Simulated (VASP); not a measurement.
# MgB2 (Cm) in VASP: single point with PBEsol

Aim: the single point of MgB2 with PBEsol.

All numbers are computed with VASP 6.6.1; they aren't measurements. Logs are shortened: lines on timing, memory, paths and dates and some standing lists are left out, and cuts for length are marked.

## (1) The cell of the first run

It takes space group Cm (No. 8, monoclinic). The conventional cell has a = 3.148 Å, b = 5.655 Å, c = 3.434 Å, α = 90.00°, β = 97.97°, γ = 90.00°. Within 3.3 Å of Mg (site symmetry m) lie 12 B at 2.26 to 3.10 Å and 6 Mg at 3.15 to 3.24 Å. B (site symmetry 1) has 3 B at 1.69 to 2.21 Å and 3 Mg at 2.26 to 2.38 Å within 2.4 Å.

## (2) Single point, PBEsol (strained and its atoms moved)

INCAR reads:

```
SYSTEM = MgB2
ALGO = Normal
EDIFF = 1E-6
ENCUT = 600
GGA = PS
GGA_COMPAT = .FALSE.
ISIF = 2
ISMEAR = 0
LASPH = .TRUE.
LCHARG = .FALSE.
LREAL = .FALSE.
LWAVE = .FALSE.
NBANDS = 11
NELM = 120
PREC = Accurate
SIGMA = 0.1
```

KPOINTS reads:

```
k-points
0
G
  14 14 12
  0 0 0
```

POSCAR reads:

```
MgB2
1.0
    3.2340062396      0.0537098623      0.1068644244
   -1.5704890147      2.7201756798     -0.2137335511
    0.1220367200     -0.2113800000      3.4251662900
Mg B
1 2
Direct
    0.0000000000     -0.0977172733      0.0144339035
    0.3908981978      0.7443077356      0.4927830482
    0.6091018022      0.3534095378      0.4927830482
```

Potentials or basis: VASP PAW PBE potentials, release 64 (Mg, B).

Command:

```console
> cat potpaw_PBE.64/Mg/POTCAR potpaw_PBE.64/B/POTCAR > POTCAR
> mpirun -np 1 vasp_std > vasp.out
```

OUTCAR:

```text
SYSTEM = MgB2
   EDIFF = 1E-6
   ENCUT = 600
   GGA = PS
   ISIF = 2
   ISMEAR = 0
   LASPH = .TRUE.
   LREAL = .FALSE.
   NELM = 120
   PREC = Accurate

 ion  position               nearest neighbor table
   1  0.000  0.902  0.014-   3 2.26   2 2.26   2 2.38   3 2.38   3 2.38   2 2.38   2 2.57   3 2.57
                             3 2.67   2 2.67
   2  0.391  0.744  0.493-   3 1.69   3 1.69   1 2.26   1 2.38   1 2.38   1 2.57   1 2.67
   3  0.609  0.353  0.493-   2 1.69   2 1.69   1 2.26   1 2.38   1 2.38   1 2.57   1 2.67

  LATTYP: Found a base centered monoclinic cell.
 ALAT       =     3.1482492762
 B/A-ratio  =     1.7962927780
 C/A-ratio  =     1.0907179058
 COS(beta)  =    -0.1386341202

  Lattice vectors:

 A1 = (   1.6635172249,   2.7738855421,  -0.1068691267)
 A2 = (  -3.2340062396,  -0.0537098623,  -0.1068644244)
 A3 = (   0.1220367200,  -0.2113800000,   3.4251662900)

Analysis of symmetry for initial positions (statically):
=====================================================================
 Subroutine PRICEL returns:
 Original cell was already a primitive cell.

 Routine SETGRP: Setting up the symmetry group for a
 base centered monoclinic supercell.

 Subroutine GETGRP returns: Found  2 space group operations
 (whereof  2 operations were pure point group operations)
 out of a pool of  4 trial point group operations.

The static configuration has the point symmetry C_1h.

Analysis of symmetry for dynamics (positions and initial velocities):
=====================================================================
 Subroutine PRICEL returns:
 Original cell was already a primitive cell.

 Routine SETGRP: Setting up the symmetry group for a
 base centered monoclinic supercell.

 Subroutine GETGRP returns: Found  2 space group operations
 (whereof  2 operations were pure point group operations)
 out of a pool of  4 trial point group operations.

The dynamic configuration has the point symmetry C_1h.

 Subroutine INISYM returns: Found  2 space group operations
 (whereof  2 operations are pure point group operations),
 and found     1 'primitive' translations

----------------------------------------------------------------------------------------

                                     Primitive cell

  volume of cell :      30.2728

  direct lattice vectors                    reciprocal lattice vectors
     3.234006240  0.053709862  0.106864424     0.306277246  0.176828693  0.000000286
    -1.570489015  2.720175680 -0.213733551    -0.006823092  0.365475329  0.022797971
     0.122036720 -0.211380000  3.425166290    -0.009981549  0.017288983  0.293379234

  length of vectors
     3.236217099  3.148249276  3.433851858     0.353658222  0.366249257  0.294057673

  position of ions in fractional coordinates (direct lattice)
     0.000000000  0.902282727  0.014433903
     0.390898198  0.744307736  0.492783048
     0.609101802  0.353409538  0.492783048

  ion indices of the primitive-cell ions
   primitive index   ion index
                 1           1
                 2           2
                 3           3

----------------------------------------------------------------------------------------

 KPOINTS: k-points

Automatic generation of k-mesh.
 Grid dimensions read from file:
 generate k-points for:   14   14   12

 Generating k-lattice:

  Cartesian coordinates                     Fractional coordinates (reciprocal lattice)
     0.021876946  0.012630621  0.000000020     0.071428571  0.000000000 -0.000000000
    -0.000487364  0.026105381  0.001628427    -0.000000000  0.071428571  0.000000000
    -0.000831796  0.001440749  0.024448269     0.000000000 -0.000000000  0.083333333

  Length of vectors
     0.025261302  0.026160661  0.024504806

  Shift w.r.t. Gamma in fractional coordinates (k-lattice)
     0.000000000  0.000000000  0.000000000

 Subroutine IBZKPT returns following result:
 ===========================================

 Found    639 irreducible k-points:

 Following reciprocal coordinates:
            Coordinates               Weight
  0.000000  0.000000  0.000000      1.000000
  0.071429  0.000000 -0.000000      2.000000
  0.142857  0.000000 -0.000000      2.000000
  0.214286  0.000000  0.000000      2.000000
  0.285714  0.000000 -0.000000      2.000000
  0.357143  0.000000  0.000000      2.000000
[... 16 lines left out ...]
 -0.071429  0.142857  0.000000      2.000000
 -0.000000  0.214286 -0.000000      4.000000
 [... further k-points ...]
   k-points           NKPTS =    639   k-points in BZ     NKDIM =    639   number of bands    NBANDS=     11
   number of dos      NEDOS =    301   number of ions     NIONS =      3
   total plane-waves  NPLWV =  21952
   dimension x,y,z NGX =    28 NGY =   28 NGZ =   28
   dimension x,y,z NGXF=    56 NGYF=   56 NGZF=   56
   ions per type =               1   2
   NGX,Y,Z   is equivalent  to a cutoff of  14.38, 14.79, 13.56 a.u.
   NGXF,Y,Z  is equivalent  to a cutoff of  28.77, 29.57, 27.11 a.u.
 SYSTEM =  MgB2
   PREC   = accura    normal or accurate (medium, high low for compatibility)
   ISTART =      0    job   : 0-new  1-cont  2-samecut
   ICHARG =      2    charge: 1-file 2-atom 10-const
   ISPIN  =      1    spin polarized calculation?
   LNONCOLLINEAR =      F non collinear calculations
   LSORBIT =      F    spin-orbit coupling
   LASPH  =      T    aspherical Exc in radial PAW
   ENCUT  =  600.0 eV  44.10 Ry    6.64 a.u.   6.46  6.29  6.86*2*pi/ulx,y,z
   NELM   =    120;   NELMIN=  2; NELMDL= -5     # of ELM steps
   EDIFF  = 0.1E-05   stopping-criterion for ELM
   LREAL  =      F    real-space projection
   EDIFFG = 0.1E-04   stopping-criterion for IOM
   NSW    =      0    number of steps for IOM
   IBRION =     -1    ionic relax: 0-MD 1-quasi-New 2-CG
   NFREE  =      0    steps in history (QN), initial steepest desc. (CG)
   ISIF   =      2    stress and relaxation
   ISYM   =      2    0-nonsym 1-usesym 2-fastsym
   POTIM  = 0.5000    time-step for ionic-motion
   TEBEG  =    0.0;   TEEND  =   0.0 temperature during run
   PSTRESS=    0.0 pullay stress
   NELECT =       8.0000    total number of electrons
   NUPDOWN=      -1.0000    fix difference up-down
   EMIN   =  10.00;   EMAX   =-10.00  energy-range for DOS
   EFERMI =   0.00;   METHOD = LEGACY
   ISMEAR =     0;   SIGMA  =   0.10  broadening in eV -4-tet -1-fermi 0-gaus
   EFERMI_NEDOS =   21; number of points for ismear=-14 and -15
   IALGO  =     38    algorithm
   IMIX   =      4    mixing-type and parameters
     AMIX     =   0.40;   BMIX     =  1.00
     AMIX_MAG =   1.60;   BMIX_MAG =  1.00
  volume/ion in A,a.u.               =      10.09        68.10
  Fermi-wavevector in a.u.,A,eV,Ry     =   1.050559  1.985269 15.016406  1.103675
  Thomas-Fermi vector in A             =   2.185567
   LORBIT       =      0    0 simple, 1 ext, 2 COOP (PROOUT), +10 PAW based schemes
   GGA     = PS    functional components
   LHFCALC =     F    Hartree Fock is set to
   AEXX    =    0.0000 exact exchange contribution
   IVDW    =     0    specifies the selected vdW correction
   LEPSILON=     F    determine dielectric tensor
   LRPA    =     F    only Hartree local field effects (RPA)
 non-spin polarized calculation
 Gauss-broadening in eV      SIGMA  =   0.10
  energy-cutoff  :      600.00
  volume of cell :       30.27
 maximum number of plane-waves:      1027
 NGX is ok and might be reduce to    28

 number of electron       8.0000000 magnetization

 Free energy of the ion-electron system (eV)
  ---------------------------------------------------
  ext. energy  EPLUGINS =         0.00000000
  ---------------------------------------------------
  free energy    TOTEN  =       -15.45337629 eV

  energy without entropy =      -15.45090458  energy(sigma->0) =      -15.45214043

 E-fermi :   5.0432     XC(G=0): -10.8052

 val. band max:        5.0427742644   @ k =   0.1429  -0.4286   0.3333
 cond. band min:       5.0476725908   @ k =   0.0714  -0.4286   0.0833
 fundamental gap:      0.0048983264
 Fermi energy:         5.0431997458

 k-point     1 :       0.0000    0.0000    0.0000
  band No.  band energies     occupation
      1      -7.2929      2.00000
      2       2.5966      2.00000
      3       3.2839      2.00000
      4       6.6262      0.00000
      5       7.6298      0.00000
      6       7.6432      0.00000
      7      11.5433      0.00000
      8      12.9835      0.00000
      9      13.6383      0.00000
     10      15.3530      0.00000
     11      20.1548      0.00000

 k-point     2 :       0.0714    0.0000   -0.0000
  band No.  band energies     occupation
      1      -7.2139      2.00000
      2       2.6586      2.00000
      3       3.1939      2.00000
      4       5.5097      0.00000
      5       7.5419      0.00000
      6       8.6809      0.00000
      7      11.5966      0.00000
      8      13.1873      0.00000
      9      13.4747      0.00000
     10      15.6882      0.00000
     11      19.6590      0.00000

 k-point     3 :       0.1429    0.0000   -0.0000
  band No.  band energies     occupation
      1      -6.9780      2.00000
      2       2.8221      2.00000
      3       2.9616      2.00000
      4       3.9309      2.00000
      5       7.7615      0.00000
      6       9.3480      0.00000
      7      12.0543      0.00000
      8      12.8719      0.00000
      9      13.9281      0.00000
     10      16.4184      0.00000
     11      18.6479      0.00000

 k-point     4 :       0.2143    0.0000    0.0000
  band No.  band energies     occupation
      1      -6.5889      2.00000
      2       2.1948      2.00000
      3       2.7705      2.00000
      4       3.1559      2.00000
      5       8.1006      0.00000
      6       9.3984      0.00000
      7      12.1035      0.00000
      8      12.9741      0.00000
      9      14.8908      0.00000
     10      16.6088      0.00000
     11      17.7653      0.00000

 k-point     5 :       0.2857    0.0000   -0.0000
  band No.  band energies     occupation
      1      -6.0549      2.00000
      2       0.7575      2.00000
      3       2.4135      2.00000
      4       3.5339      2.00000
      5       8.4371      0.00000
      6       9.3699      0.00000
      7      11.2401      0.00000
      8      13.6842      0.00000
      9      15.5689      0.00000
     10      16.6437      0.00000
     11      17.0641      0.00000
[... 211 lines left out ...]
 k-point    21 :       0.3571    0.1429    0.0000
  band No.  band energies     occupation
      1      -4.4594      2.00000
      2      -1.4876      2.00000
      3       0.8707      2.00000
      4       4.5490      2.00000
      5       9.1437      0.00000
      6       9.8074      0.00000
      7      10.6122      0.00000
      8      12.6928      0.00000
      9      14.7381      0.00000
     10      15.7652      0.00000
     11      18.9379      0.00000

 k-point    22 :       0.4286    0.1429    0.0000
  band No.  band energies     occupation
      1      -4.0559      2.00000
      2      -2.0280      2.00000
      3       0.8077      2.00000
      4       4.6983      2.00000
      5       8.9848      0.00000
      6       9.8100      0.00000
      7      10.8621      0.00000
      8      12.4099      0.00000
      9      14.6272      0.00000
     10      15.9476      0.00000
     11      18.9954      0.00000

 k-point    23 :      -0.0714    0.1429    0.0000
  band No.  band energies     occupation
      1      -7.0388      2.00000
      2       2.4228      2.00000
      3       2.8237      2.00000
      4       5.8024      0.00000
      5       7.9794      0.00000
      6       7.9880      0.00000
      7      11.9733      0.00000
      8      12.2679      0.00000
      9      13.0198      0.00000
     10      17.2884      0.00000
     11      19.5157      0.00000

 k-point    24 :      -0.0000    0.2143   -0.0000
  band No.  band energies     occupation
      1      -6.5479      2.00000
      2       1.2951      2.00000
      3       3.2488      2.00000
      4       4.3852      2.00000
      5       7.7957      0.00000
      6       8.9840      0.00000
      7      11.0166      0.00000
      8      13.2278      0.00000
      9      13.4653      0.00000
     10      18.0193      0.00000
     11      19.3406      0.00000

 [... further k-points ...]

------------------------ aborting loop because EDIFF is reached ----------------------------------------

  FORCE on cell =-STRESS in cart. coord.  units (eV):
  Direction    XX          YY          ZZ          XY          YZ          ZX
  --------------------------------------------------------------------------------------
  -------------------------------------------------------------------------------------
  Total       -1.4619327     -1.7042680      3.4293435      0.2098583      0.8531313     -0.4925561
  in kB      -77.3722316    -90.1977360    181.4967023     11.1066711     45.1516495    -26.0683460
  external PRESSURE =       4.6422449 kB  Pullay stress =       0.0000000 kB

 VOLUME and BASIS-vectors are now :
 -----------------------------------------------------------------------------
  energy-cutoff  :      600.00
  volume of cell :       30.27
      direct lattice vectors                 reciprocal lattice vectors
     3.234006240  0.053709862  0.106864424     0.306277246  0.176828693  0.000000286
    -1.570489015  2.720175680 -0.213733551    -0.006823092  0.365475329  0.022797971
     0.122036720 -0.211380000  3.425166290    -0.009981549  0.017288983  0.293379234

 POSITION                                       TOTAL-FORCE (eV/Angst)
 -----------------------------------------------------------------------------------
     -1.41526      2.45132     -0.14341        -0.683883      1.184523      0.345888
      0.15538      1.94148      1.57055        -0.303724     -0.965038     -0.172944
      1.47495      0.88989      1.67742         0.987607     -0.219485     -0.172945
 -----------------------------------------------------------------------------------
    total drift:                               -0.000018      0.000046      0.000012

  FREE ENERGIE OF THE ION-ELECTRON SYSTEM (eV)
  ---------------------------------------------------
  free  energy   TOTEN  =       -15.4533762896 eV

  energy  without entropy=      -15.4509045770  energy(sigma->0) =      -15.45214043
```

It took 5.5 min on 1 thread of Oxide Virtual Turin-like, shared host; peak memory 0.35 GiB.

What came out:

```yaml
Free_energy: -15.4534 eV
Pressure: 0.5 GPa
Largest_force: 1.411 eV/Å
Band_gap_on_the_k_mesh: zero (bands 4 and 5 overlap by 4.07 eV)
```

Forces in eV/Å, atoms in the order of the input:
```
Mg  -0.684  1.185  0.346
B   -0.304 -0.965 -0.173
B    0.988 -0.219 -0.173
```

Stress tensor (GPa, compression positive):
```
-7.74  1.11 -2.61
 1.11 -9.02  4.52
-2.61  4.52 18.15
```

Caveat: the cell differs from its parent crystal (strained and its atoms moved); the stress differs along the axes, from -9 to 18 GPa; the PAW data sets were made with another functional, which shifts forces and pressure a little.
